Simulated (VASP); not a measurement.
# SrHfCl6 (P1) in VASP: single point with PBEsol

Aim: the single point of SrHfCl6 with PBEsol.

Program: VASP 6.6.1. These are calculated values, not measurements. Logs are shortened: lines on timing, memory, paths and dates and some standing lists are left out, and cuts for length are marked.

**1. The cell of the first run**

The typed cell holds 8 atoms: a = 6.542 Å, b = 6.552 Å, c = 7.153 Å, α = 62.69°, β = 90.10°, γ = 60.08°.

**2. Single point, PBEsol**

INCAR

```
SYSTEM = SrHfCl6
PREC = Accurate ; ENCUT = 500
EDIFF = 1E-6 ; ISMEAR = -1
SIGMA = 0.05 ; LREAL = .False.
LASPH = .True. ; NELM = 120
ALGO = Normal ; ISIF = 2
LWAVE = .False. ; LCHARG = .False.
GGA = PS ; NBANDS = 41
GGA_COMPAT = .False.
```

KPOINTS

```
Automatic mesh
0
Gamma
  4 4 4
  0 0 0
```

POSCAR

```
SrHfCl6
1.0
    6.5413746795      0.0828754630     -0.0690906961
    3.1973456255      5.7174219095      0.1185998417
    0.0065379044      3.6298180592      6.1640327097
Sr Hf Cl
1 1 6
Direct
    0.0045436837     -0.0066186974     -0.0087604281
    0.5045961794     -0.0066603046      0.4912214949
    0.7215906673      0.8320021989      0.2603489597
    0.2878108425      0.1543949241      0.7223157936
    0.5596507799      0.5450554632      0.7217068100
    0.4494366455      0.4416579911      0.2606021067
    0.1107557651      0.1698093130      0.2598038537
    0.8984011562      0.8170413295      0.7225703249
```

Potentials or basis: VASP PAW PBE potentials, release 64 (Sr_sv, Hf_pv, Cl).

Launch:

```sh
cat potpaw_PBE.64/Sr_sv/POTCAR potpaw_PBE.64/Hf_pv/POTCAR potpaw_PBE.64/Cl/POTCAR > POTCAR
mpirun -np 1 vasp_std > vasp.out
```

OUTCAR:

```text
SYSTEM = SrHfCl6
   PREC = Accurate
   ENCUT = 500
   EDIFF = 1E-6
   ISMEAR = -1
   LREAL = .False.
   LASPH = .True.
   NELM = 120
   ISIF = 2
   GGA = PS

 ion  position               nearest neighbor table
   1  0.005  0.993  0.991-   5 2.89   6 2.89   8 2.89   7 2.89   3 2.89   4 2.89
   2  0.505  0.993  0.491-   8 2.44   7 2.44   6 2.44   5 2.44   3 2.44   4 2.44
   3  0.722  0.832  0.260-   2 2.44   1 2.89
   4  0.288  0.154  0.722-   2 2.44   1 2.89
   5  0.560  0.545  0.722-   2 2.44   1 2.89
   6  0.449  0.442  0.261-   2 2.44   1 2.89
   7  0.111  0.170  0.260-   2 2.44   1 2.89
   8  0.898  0.817  0.723-   2 2.44   1 2.89

  LATTYP: Found a triclinic cell.
 ALAT       =     6.5548357500
 B/A-ratio  =     0.9995358793
 C/A-ratio  =     1.0890830390
 COS(alpha) =     0.0008587281
 COS(beta)  =     0.4568683749
 COS(gamma) =     0.5016848517

  Lattice vectors:

 A1 = (  -3.3440290540,   5.6345464465,   0.1876905378)
 A2 = (   3.1973456255,   5.7174219095,   0.1185998417)
 A3 = (  -3.3505669584,   2.0047283873,  -5.9763421719)

Analysis of symmetry for initial positions (statically):
=====================================================================
 Subroutine PRICEL returns:
 Original cell was already a primitive cell.

 Routine SETGRP: Setting up the symmetry group for a
 triclinic supercell.

 Subroutine GETGRP returns: Found  1 space group operations
 (whereof  1 operations were pure point group operations)
 out of a pool of  2 trial point group operations.

The static configuration has the point symmetry C_1 .

Analysis of symmetry for dynamics (positions and initial velocities):
=====================================================================
 Subroutine PRICEL returns:
 Original cell was already a primitive cell.

 Routine SETGRP: Setting up the symmetry group for a
 triclinic supercell.

 Subroutine GETGRP returns: Found  1 space group operations
 (whereof  1 operations were pure point group operations)
 out of a pool of  2 trial point group operations.

The dynamic configuration has the point symmetry C_1 .

 Subroutine INISYM returns: Found  1 space group operations
 (whereof  1 operations are pure point group operations),
 and found     1 'primitive' translations

----------------------------------------------------------------------------------------

                                     Primitive cell

  volume of cell :     225.2850

  direct lattice vectors                    reciprocal lattice vectors
     6.541374679  0.082875463 -0.069090696     0.154523743 -0.087479275  0.051350083
     3.197345626  5.717421909  0.118599842    -0.003380757  0.178980851 -0.105392987
     0.006537904  3.629818059  6.164032710     0.001797056 -0.004424231  0.164834850

  length of vectors
     6.542264483  6.551793515  7.153385292     0.184843290  0.207733619  0.164904005

  position of ions in fractional coordinates (direct lattice)
     0.004543684  0.993381303  0.991239572
     0.504596179  0.993339695  0.491221495
     0.721590667  0.832002199  0.260348960
     0.287810843  0.154394924  0.722315794
     0.559650780  0.545055463  0.721706810
     0.449436646  0.441657991  0.260602107
     0.110755765  0.169809313  0.259803854
     0.898401156  0.817041330  0.722570325

  ion indices of the primitive-cell ions
   primitive index   ion index
                 1           1
                 2           2
                 3           3
                 4           4
                 5           5
                 6           6
                 7           7
                 8           8

----------------------------------------------------------------------------------------

 KPOINTS: Automatic mesh

Automatic generation of k-mesh.
 Grid dimensions read from file:
 generate k-points for:    4    4    4

 Generating k-lattice:

  Cartesian coordinates                     Fractional coordinates (reciprocal lattice)
     0.038630936 -0.021869819  0.012837521     0.250000000  0.000000000 -0.000000000
    -0.000845189  0.044745213 -0.026348247    -0.000000000  0.250000000 -0.000000000
     0.000449264 -0.001106058  0.041208712     0.000000000  0.000000000  0.250000000

  Length of vectors
     0.046210822  0.051933405  0.041226001

  Shift w.r.t. Gamma in fractional coordinates (k-lattice)
     0.000000000  0.000000000  0.000000000

 Subroutine IBZKPT returns following result:
 ===========================================

 Found     36 irreducible k-points:

 Following reciprocal coordinates:
            Coordinates               Weight
  0.000000  0.000000  0.000000      1.000000
  0.250000  0.000000 -0.000000      2.000000
  0.500000  0.000000 -0.000000      1.000000
  0.000000  0.250000  0.000000      2.000000
  0.250000  0.250000  0.000000      2.000000
  0.500000  0.250000 -0.000000      2.000000
[... 16 lines left out ...]
  0.000000 -0.250000  0.250000      2.000000
  0.250000 -0.250000  0.250000      2.000000
 [... further k-points ...]
   k-points           NKPTS =     36   k-points in BZ     NKDIM =     36   number of bands    NBANDS=     41
   number of dos      NEDOS =    301   number of ions     NIONS =      8
   total plane-waves  NPLWV = 124416
   dimension x,y,z NGX =    48 NGY =   48 NGZ =   54
   dimension x,y,z NGXF=    96 NGYF=   96 NGZF=  108
   ions per type =               1   1   6
   NGX,Y,Z   is equivalent  to a cutoff of  12.20, 12.18, 12.55 a.u.
   NGXF,Y,Z  is equivalent  to a cutoff of  24.39, 24.36, 25.10 a.u.
 SYSTEM =  SrHfCl6
   PREC   = accura    normal or accurate (medium, high low for compatibility)
   ISTART =      0    job   : 0-new  1-cont  2-samecut
   ICHARG =      2    charge: 1-file 2-atom 10-const
   ISPIN  =      1    spin polarized calculation?
   LNONCOLLINEAR =      F non collinear calculations
   LSORBIT =      F    spin-orbit coupling
   LASPH  =      T    aspherical Exc in radial PAW
   ENCUT  =  500.0 eV  36.75 Ry    6.06 a.u.  11.93 11.95 13.04*2*pi/ulx,y,z
   NELM   =    120;   NELMIN=  2; NELMDL= -5     # of ELM steps
   EDIFF  = 0.1E-05   stopping-criterion for ELM
   LREAL  =      F    real-space projection
   EDIFFG = 0.1E-04   stopping-criterion for IOM
   NSW    =      0    number of steps for IOM
   IBRION =     -1    ionic relax: 0-MD 1-quasi-New 2-CG
   NFREE  =      0    steps in history (QN), initial steepest desc. (CG)
   ISIF   =      2    stress and relaxation
   ISYM   =      2    0-nonsym 1-usesym 2-fastsym
   POTIM  = 0.5000    time-step for ionic-motion
   TEBEG  =    0.0;   TEEND  =   0.0 temperature during run
   PSTRESS=    0.0 pullay stress
   NELECT =      62.0000    total number of electrons
   NUPDOWN=      -1.0000    fix difference up-down
   EMIN   =  10.00;   EMAX   =-10.00  energy-range for DOS
   EFERMI =   0.00;   METHOD = LEGACY
   ISMEAR =    -1;   SIGMA  =   0.05  broadening in eV -4-tet -1-fermi 0-gaus
   EFERMI_NEDOS =   21; number of points for ismear=-14 and -15
   IALGO  =     38    algorithm
   IMIX   =      4    mixing-type and parameters
     AMIX     =   0.40;   BMIX     =  1.00
     AMIX_MAG =   1.60;   BMIX_MAG =  1.00
  volume/ion in A,a.u.               =      28.16       190.04
  Fermi-wavevector in a.u.,A,eV,Ry     =   1.064865  2.012303 15.428162  1.133938
  Thomas-Fermi vector in A             =   2.200398
   LORBIT       =      0    0 simple, 1 ext, 2 COOP (PROOUT), +10 PAW based schemes
   GGA     = PS    functional components
   LHFCALC =     F    Hartree Fock is set to
   AEXX    =    0.0000 exact exchange contribution
   IVDW    =     0    specifies the selected vdW correction
   LEPSILON=     F    determine dielectric tensor
   LRPA    =     F    only Hartree local field effects (RPA)
 non-spin polarized calculation
  energy-cutoff  :      500.00
  volume of cell :      225.28
 maximum number of plane-waves:      5732
   NGX = 23   NGY = 23   NGZ = 27

 number of electron      62.0000003 magnetization

 Free energy of the ion-electron system (eV)
  ---------------------------------------------------
  ext. energy  EPLUGINS =         0.00000000
  ---------------------------------------------------
  free energy    TOTEN  =       -40.79576843 eV

  energy without entropy =      -40.79576843  energy(sigma->0) =      -40.79576843

 E-fermi :   0.6142     XC(G=0):  -8.3931

 val. band max:       -0.5938778629   @ k =   0.0000   0.5000   0.5000
 cond. band min:       3.4848494501   @ k =   0.0000   0.5000   0.0000
 fundamental gap:      4.0787273129
 Fermi energy:         0.6141760491

 k-point     1 :       0.0000    0.0000    0.0000
  band No.  band energies     occupation
      1     -33.3577      2.00000
      2     -30.2829      2.00000
      3     -30.2826      2.00000
      4     -30.2641      2.00000
      5     -15.5369      2.00000
      6     -15.5363      2.00000
[... 33 lines left out ...]
     40       7.4414      0.00000
     41       7.4527      0.00000

 k-point     2 :       0.2500    0.0000   -0.0000
  band No.  band energies     occupation
      1     -33.3576      2.00000
      2     -30.2830      2.00000
      3     -30.2827      2.00000
      4     -30.2641      2.00000
      5     -15.5567      2.00000
      6     -15.5419      2.00000
[... 33 lines left out ...]
     40       7.0897      0.00000
     41       8.0049      0.00000

 k-point     3 :       0.5000    0.0000   -0.0000
  band No.  band energies     occupation
      1     -33.3576      2.00000
      2     -30.2830      2.00000
      3     -30.2827      2.00000
      4     -30.2641      2.00000
      5     -15.5754      2.00000
      6     -15.5473      2.00000
[... 875 lines left out ...]
      2     -30.2830      2.00000
      3     -30.2827      2.00000
      4     -30.2641      2.00000
      5     -15.5490      2.00000
      6     -15.5434      2.00000
[... 33 lines left out ...]
     40       7.1648      0.00000
     41       7.8863      0.00000

 k-point    24 :       0.2500   -0.2500    0.2500
  band No.  band energies     occupation
      1     -33.3576      2.00000
      2     -30.2830      2.00000
      3     -30.2827      2.00000
      4     -30.2641      2.00000
      5     -15.5559      2.00000
      6     -15.5497      2.00000
[... 33 lines left out ...]
     40       7.4310      0.00000
     41       7.5371      0.00000

 [... further k-points ...]

------------------------ aborting loop because EDIFF is reached ----------------------------------------

  FORCE on cell =-STRESS in cart. coord.  units (eV):
  Direction    XX          YY          ZZ          XY          YZ          ZX
  --------------------------------------------------------------------------------------
  -------------------------------------------------------------------------------------
  Total       -0.3320960     -0.3426837     -0.3335831      0.0042940     -0.0044908      0.0114151
  in kB       -2.3617937     -2.4370913     -2.3723695      0.0305379     -0.0319378      0.0811817
  external PRESSURE =      -2.3904182 kB  Pullay stress =       0.0000000 kB

 VOLUME and BASIS-vectors are now :
 -----------------------------------------------------------------------------
  energy-cutoff  :      500.00
  volume of cell :      225.28
      direct lattice vectors                 reciprocal lattice vectors
     6.541374679  0.082875463 -0.069090696     0.154523743 -0.087479275  0.051350083
     3.197345626  5.717421909  0.118599842    -0.003380757  0.178980851 -0.105392987
     0.006537904  3.629818059  6.164032710     0.001797056 -0.004424231  0.164834850

 POSITION                                       TOTAL-FORCE (eV/Angst)
 -----------------------------------------------------------------------------------
      3.21239      9.27798      6.22753         0.000081      0.000086     -0.000127
      6.48001      7.50421      3.11085        -0.000178      0.000101      0.000409
      7.38210      5.76173      1.65362        -0.043480      0.053156      0.054934
      2.38105      3.52847      4.45080         0.043145     -0.052910     -0.056192
      5.40833      5.78236      4.47460         0.025702      0.067834     -0.050821
      4.35377      3.50833      1.62769        -0.025178     -0.067772      0.051501
      1.26913      1.92309      1.61393         0.070555      0.008397      0.053644
      8.49387      7.36862      4.48878        -0.070646     -0.008893     -0.053347
 -----------------------------------------------------------------------------------
    total drift:                               -0.000029     -0.000079     -0.000088

  FREE ENERGIE OF THE ION-ELECTRON SYSTEM (eV)
  ---------------------------------------------------
  free  energy   TOTEN  =       -40.7957684302 eV

  energy  without entropy=      -40.7957684301  energy(sigma->0) =      -40.79576843
```

Run time: 5.4 min. Hardware: 1 thread of Intel Xeon 8481C, shared host; peak memory 0.51 GiB.

What came out:

- Free energy: -40.7958 eV
- Pressure: -0.2 GPa
- Largest force: 0.089 eV/Å
- Band gap on the k mesh: 4.08 eV (least direct gap 4.19 eV)

Forces in eV/Å, atoms in the order of the input:
```
Sr   0.000  0.000  0.000
Hf   0.000  0.000  0.000
Cl  -0.043  0.053  0.055
Cl   0.043 -0.053 -0.056
Cl   0.026  0.068 -0.051
Cl  -0.025 -0.068  0.052
Cl   0.071  0.008  0.054
Cl  -0.071 -0.009 -0.053
```

Caveat: the PAW data sets were made with another functional, which shifts forces and pressure a little; spin-orbit coupling is left out, which moves the levels of the heavy elements. A k mesh can miss the band edges.
